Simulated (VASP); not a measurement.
# B4PdRu2 (F-43m) in VASP: single point with PBE

Aim: the single point of B4PdRu2 with PBE.

Everything below comes from runs of VASP 6.6.1. Logs are shortened: lines on timing, memory, paths and dates and some standing lists are left out, and cuts for length are marked.

## Step 1: The cell of the first run

It takes space group F-43m (No. 216, cubic). Conventional cell: a = 6.835 Å, b = 6.835 Å, c = 6.835 Å, α = 90.00°, β = 90.00°, γ = 90.00°. Within 2.3 Å of B (site symmetry 3m) lie 3 B at 1.71 Å and 1 Ru at 1.91 Å. Ru (site symmetry -43m) has 12 B at 2.79 Å and 4 Pd at 2.96 Å and 6 Ru at 3.42 Å within 3.7 Å. Within 2.5 Å of Ru (site symmetry -43m) lie 4 B at 1.91 Å. Pd (site symmetry -43m) has 12 B at 2.94 Å and 8 Ru at 2.96 Å within 3.9 Å.

The cell was generated, and may not be a known phase.

## Step 2: Single point, PBE

File INCAR:

```
SYSTEM = B4PdRu2
PREC     = Accurate       ! precision mode
ENCUT    = 500            ! plane-wave cutoff, eV
EDIFF    = 1E-6           ! SCF threshold, eV
ISMEAR   = 0              ! smearing method
SIGMA    = 0.2            ! smearing width, eV
LREAL    = .False.        ! projectors in reciprocal space
LASPH    = .True.         ! aspherical terms in the spheres
NELM     = 120            ! most SCF steps
ALGO     = Normal         ! electronic algorithm
ISIF     = 2              ! what is computed and relaxed
LWAVE    = .False.        ! write WAVECAR
LCHARG   = .True.         ! write CHGCAR
GGA      = PE             ! functional
LELF     = .True.         ! ELF
LVHAR    = .True.       
NBANDS   = 34             ! bands
GGA_COMPAT= .False.
```

File KPOINTS:

```
regular mesh
0
Gamma
  4 4 4
  0 0 0
```

File POSCAR:

```
B4PdRu2
1.0
    0.0000000000      3.4173155113      3.4173155113
    3.4173155113      0.0000000000      3.4173155113
    3.4173155113      3.4173155113      0.0000000000
B Ru Pd
4 2 1
Direct
    0.4115998426      0.4115998426      0.4115998426
    0.4115998426      0.4115998426      0.7652004722
    0.4115998426      0.7652004722      0.4115998426
    0.7652004722      0.4115998426      0.4115998426
    0.7500000000      0.7500000000      0.7500000000
    0.2500000000      0.2500000000      0.2500000000
    0.0000000000      0.0000000000      0.0000000000
```

Potentials or basis: VASP PAW PBE potentials, release 64 (B, Ru_pv, Pd).

Launch:

```sh
> cat potpaw_PBE.64/B/POTCAR potpaw_PBE.64/Ru_pv/POTCAR potpaw_PBE.64/Pd/POTCAR > POTCAR
> mpirun -np 1 vasp_std > vasp.out
```

OUTCAR:

```text
SYSTEM = B4PdRu2
   PREC = Accurate
   ENCUT = 500
   EDIFF = 1E-6
   ISMEAR = 0
   LREAL = .False.
   LASPH = .True.
   NELM = 120
   ISIF = 2
   GGA = PE

 ion  position               nearest neighbor table
   1  0.412  0.412  0.412-   2 1.71   3 1.71   4 1.71   6 1.91
   2  0.412  0.412  0.765-   1 1.71   3 1.71   4 1.71   6 1.91
   3  0.412  0.765  0.412-   1 1.71   2 1.71   4 1.71   6 1.91
   4  0.765  0.412  0.412-   1 1.71   2 1.71   3 1.71   6 1.91
   5  0.750  0.750  0.750-   7 2.96   7 2.96   7 2.96   7 2.96
   6  0.250  0.250  0.250-   1 1.91   2 1.91   3 1.91   4 1.91   7 2.96   7 2.96   7 2.96   7 2.96

   7  0.000  0.000  0.000-   5 2.96   5 2.96   5 2.96   5 2.96   6 2.96   6 2.96   6 2.96   6 2.96

  LATTYP: Found a face centered cubic cell.
 ALAT       =     6.8346310226

  Lattice vectors:

 A1 = (   0.0000000000,   3.4173155113,   3.4173155113)
 A2 = (   3.4173155113,   0.0000000000,   3.4173155113)
 A3 = (   3.4173155113,   3.4173155113,   0.0000000000)

Analysis of symmetry for initial positions (statically):
=====================================================================
 Subroutine PRICEL returns:
 Original cell was already a primitive cell.

 Routine SETGRP: Setting up the symmetry group for a
 face centered cubic supercell.

 Subroutine GETGRP returns: Found 24 space group operations
 (whereof 24 operations were pure point group operations)
 out of a pool of 48 trial point group operations.

The static configuration has the point symmetry T_d .

Analysis of symmetry for dynamics (positions and initial velocities):
=====================================================================
 Subroutine PRICEL returns:
 Original cell was already a primitive cell.

 Routine SETGRP: Setting up the symmetry group for a
 face centered cubic supercell.

 Subroutine GETGRP returns: Found 24 space group operations
 (whereof 24 operations were pure point group operations)
 out of a pool of 48 trial point group operations.

The dynamic configuration has the point symmetry T_d .

 Subroutine INISYM returns: Found 24 space group operations
 (whereof 24 operations are pure point group operations),
 and found     1 'primitive' translations

----------------------------------------------------------------------------------------

                                     Primitive cell

  volume of cell :      79.8151

  direct lattice vectors                    reciprocal lattice vectors
     0.000000000  3.417315511  3.417315511    -0.146313678  0.146313678  0.146313678
     3.417315511  0.000000000  3.417315511     0.146313678 -0.146313678  0.146313678
     3.417315511  3.417315511  0.000000000     0.146313678  0.146313678 -0.146313678

  length of vectors
     4.832813943  4.832813943  4.832813943     0.253422723  0.253422723  0.253422723

  position of ions in fractional coordinates (direct lattice)
     0.411599843  0.411599843  0.411599843
     0.411599843  0.411599843  0.765200472
     0.411599843  0.765200472  0.411599843
     0.765200472  0.411599843  0.411599843
     0.750000000  0.750000000  0.750000000
     0.250000000  0.250000000  0.250000000
     0.000000000  0.000000000  0.000000000

  ion indices of the primitive-cell ions
   primitive index   ion index
                 1           1
                 2           2
                 3           3
                 4           4
                 5           5
                 6           6
                 7           7

----------------------------------------------------------------------------------------

 KPOINTS: regular mesh

Automatic generation of k-mesh.
 Grid dimensions read from file:
 generate k-points for:    4    4    4

 Generating k-lattice:

  Cartesian coordinates                     Fractional coordinates (reciprocal lattice)
    -0.036578419  0.036578419  0.036578419     0.250000000  0.000000000  0.000000000
     0.036578419 -0.036578419  0.036578419     0.000000000  0.250000000  0.000000000
     0.036578419  0.036578419 -0.036578419     0.000000000  0.000000000  0.250000000

  Length of vectors
     0.063355681  0.063355681  0.063355681

  Shift w.r.t. Gamma in fractional coordinates (k-lattice)
     0.000000000  0.000000000  0.000000000

 Subroutine IBZKPT returns following result:
 ===========================================

 Found      8 irreducible k-points:

 Following reciprocal coordinates:
            Coordinates               Weight
  0.000000  0.000000  0.000000      1.000000
  0.250000  0.000000  0.000000      8.000000
  0.500000  0.000000  0.000000      4.000000
  0.250000  0.250000  0.000000      6.000000
  0.500000  0.250000  0.000000     24.000000
 -0.250000  0.250000  0.000000     12.000000
  0.500000  0.500000  0.000000      3.000000
 -0.250000  0.500000  0.250000      6.000000
   k-points           NKPTS =      8   k-points in BZ     NKDIM =      8   number of bands    NBANDS=     34
   number of dos      NEDOS =    301   number of ions     NIONS =      7
   total plane-waves  NPLWV =  46656
   dimension x,y,z NGX =    36 NGY =   36 NGZ =   36
   dimension x,y,z NGXF=    72 NGYF=   72 NGZF=   72
   ions per type =               4   2   1
   NGX,Y,Z   is equivalent  to a cutoff of  12.38, 12.38, 12.38 a.u.
   NGXF,Y,Z  is equivalent  to a cutoff of  24.77, 24.77, 24.77 a.u.
 SYSTEM =  B4PdRu2
   PREC   = accura    normal or accurate (medium, high low for compatibility)
   ISTART =      0    job   : 0-new  1-cont  2-samecut
   ICHARG =      2    charge: 1-file 2-atom 10-const
   ISPIN  =      1    spin polarized calculation?
   LNONCOLLINEAR =      F non collinear calculations
   LSORBIT =      F    spin-orbit coupling
   LASPH  =      T    aspherical Exc in radial PAW
   ENCUT  =  500.0 eV  36.75 Ry    6.06 a.u.   8.81  8.81  8.81*2*pi/ulx,y,z
   NELM   =    120;   NELMIN=  2; NELMDL= -5     # of ELM steps
   EDIFF  = 0.1E-05   stopping-criterion for ELM
   LREAL  =      F    real-space projection
   EDIFFG = 0.1E-04   stopping-criterion for IOM
   NSW    =      0    number of steps for IOM
   IBRION =     -1    ionic relax: 0-MD 1-quasi-New 2-CG
   NFREE  =      0    steps in history (QN), initial steepest desc. (CG)
   ISIF   =      2    stress and relaxation
   ISYM   =      2    0-nonsym 1-usesym 2-fastsym
   POTIM  = 0.5000    time-step for ionic-motion
   TEBEG  =    0.0;   TEEND  =   0.0 temperature during run
   PSTRESS=    0.0 pullay stress
   NELECT =      50.0000    total number of electrons
   NUPDOWN=      -1.0000    fix difference up-down
   EMIN   =  10.00;   EMAX   =-10.00  energy-range for DOS
   EFERMI =   0.00;   METHOD = LEGACY
   ISMEAR =     0;   SIGMA  =   0.20  broadening in eV -4-tet -1-fermi 0-gaus
   EFERMI_NEDOS =   21; number of points for ismear=-14 and -15
   IALGO  =     38    algorithm
   IMIX   =      4    mixing-type and parameters
     AMIX     =   0.40;   BMIX     =  1.00
     AMIX_MAG =   1.60;   BMIX_MAG =  1.00
  volume/ion in A,a.u.               =      11.40        76.95
  Fermi-wavevector in a.u.,A,eV,Ry     =   1.400779  2.647089 26.697121  1.962183
  Thomas-Fermi vector in A             =   2.523706
   LORBIT       =      0    0 simple, 1 ext, 2 COOP (PROOUT), +10 PAW based schemes
   GGA     = PE    functional components
   LHFCALC =     F    Hartree Fock is set to
   AEXX    =    0.0000 exact exchange contribution
   IVDW    =     0    specifies the selected vdW correction
   LEPSILON=     F    determine dielectric tensor
   LRPA    =     F    only Hartree local field effects (RPA)
 non-spin polarized calculation
 Gauss-broadening in eV      SIGMA  =   0.20
  energy-cutoff  :      500.00
  volume of cell :       79.82
 maximum number of plane-waves:      2085
   NGX = 17   NGY = 17   NGZ = 17

 number of electron      50.0000010 magnetization

 Free energy of the ion-electron system (eV)
  ---------------------------------------------------
  ext. energy  EPLUGINS =         0.00000000
  ---------------------------------------------------
  free energy    TOTEN  =       -45.18048581 eV

  energy without entropy =      -44.99393164  energy(sigma->0) =      -45.08720872

 E-fermi :   8.0257     XC(G=0): -12.2577

 val. band max:        8.0175072313   @ k =  -0.2500   0.2500   0.0000
 cond. band min:       8.3052681634   @ k =   0.0000   0.0000   0.0000
 fundamental gap:      0.2877609322
 Fermi energy:         8.0256532977

 k-point     1 :       0.0000    0.0000    0.0000
  band No.  band energies     occupation
      1     -34.3910      2.00000
      2     -34.3910      2.00000
      3     -34.3910      2.00000
      4     -34.3530      2.00000
      5     -34.3530      2.00000
      6     -34.3530      2.00000
[... 26 lines left out ...]
     33      14.0368      0.00000
     34      14.0368      0.00000

 k-point     2 :       0.2500    0.0000    0.0000
  band No.  band energies     occupation
      1     -34.3858      2.00000
      2     -34.3855      2.00000
      3     -34.3855      2.00000
      4     -34.3591      2.00000
      5     -34.3586      2.00000
      6     -34.3586      2.00000
[... 26 lines left out ...]
     33      14.3324      0.00000
     34      15.0846      0.00000

 k-point     3 :       0.5000    0.0000    0.0000
  band No.  band energies     occupation
      1     -34.3740      2.00000
      2     -34.3733      2.00000
      3     -34.3733      2.00000
      4     -34.3719      2.00000
      5     -34.3710      2.00000
      6     -34.3710      2.00000
[... 26 lines left out ...]
     33      13.5408      0.00000
     34      15.5414      0.00000
[... 112 lines left out ...]
 k-point     7 :       0.5000    0.5000    0.0000
  band No.  band energies     occupation
      1     -34.4004      2.00000
      2     -34.3952      2.00000
      3     -34.3952      2.00000
      4     -34.3493      2.00000
      5     -34.3493      2.00000
      6     -34.3454      2.00000
[... 26 lines left out ...]
     33      14.8836      0.00000
     34      15.5568      0.00000

 k-point     8 :      -0.2500    0.5000    0.2500
  band No.  band energies     occupation
      1     -34.3980      2.00000
      2     -34.3977      2.00000
      3     -34.3733      2.00000
      4     -34.3713      2.00000
      5     -34.3475      2.00000
      6     -34.3471      2.00000
[... 26 lines left out ...]
     33      14.4571      0.00000
     34      15.4074      0.00000

------------------------ aborting loop because EDIFF is reached ----------------------------------------

  FORCE on cell =-STRESS in cart. coord.  units (eV):
  Direction    XX          YY          ZZ          XY          YZ          ZX
  --------------------------------------------------------------------------------------
  -------------------------------------------------------------------------------------
  Total        0.0889587      0.0889587      0.0889587      0.0000000      0.0000000      0.0000000
  in kB        1.7857217      1.7857217      1.7857217      0.0000000      0.0000000      0.0000000
  external PRESSURE =       1.7857217 kB  Pullay stress =       0.0000000 kB

 VOLUME and BASIS-vectors are now :
 -----------------------------------------------------------------------------
  energy-cutoff  :      500.00
  volume of cell :       79.82
      direct lattice vectors                 reciprocal lattice vectors
     0.000000000  3.417315511  3.417315511    -0.146313678  0.146313678  0.146313678
     3.417315511  0.000000000  3.417315511     0.146313678 -0.146313678  0.146313678
     3.417315511  3.417315511  0.000000000     0.146313678  0.146313678 -0.146313678

 POSITION                                       TOTAL-FORCE (eV/Angst)
 -----------------------------------------------------------------------------------
      2.81313      2.81313      2.81313        -0.005799     -0.005799     -0.005799
      4.02150      4.02150      2.81313         0.005799      0.005799     -0.005799
      4.02150      2.81313      4.02150         0.005799     -0.005799      0.005799
      2.81313      4.02150      4.02150        -0.005799      0.005799      0.005799
      5.12597      5.12597      5.12597        -0.000000     -0.000000     -0.000000
      1.70866      1.70866      1.70866        -0.000000     -0.000000     -0.000000
      0.00000      0.00000      0.00000        -0.000000     -0.000000     -0.000000
 -----------------------------------------------------------------------------------
    total drift:                                0.000001      0.000001      0.000001

  FREE ENERGIE OF THE ION-ELECTRON SYSTEM (eV)
  ---------------------------------------------------
  free  energy   TOTEN  =       -45.1804858053 eV

  energy  without entropy=      -44.9939316422  energy(sigma->0) =      -45.08720872
```

Run time: 18 s. Hardware: 1 thread of Intel Xeon 8481C, shared host; peak memory 0.21 GiB.

Results:

```yaml
Free_energy: -45.1805 eV
Pressure: 0.2 GPa
Largest_force: 0.010 eV/Å
Band_gap_on_the_k_mesh: zero (bands 25 and 26 overlap by 0.41 eV)
```

Forces in eV/Å, atoms in the order of the input:
```
B   -0.006 -0.006 -0.006
B    0.006  0.006 -0.006
B    0.006 -0.006  0.006
B   -0.006  0.006  0.006
Ru   0.000  0.000  0.000
Ru   0.000  0.000  0.000
Pd   0.000  0.000  0.000
```

Caveat: the k points lie up to 0.40 Å⁻¹ apart.

The gap in the log of VASP goes by the Fermi energy; the results here count the filled bands.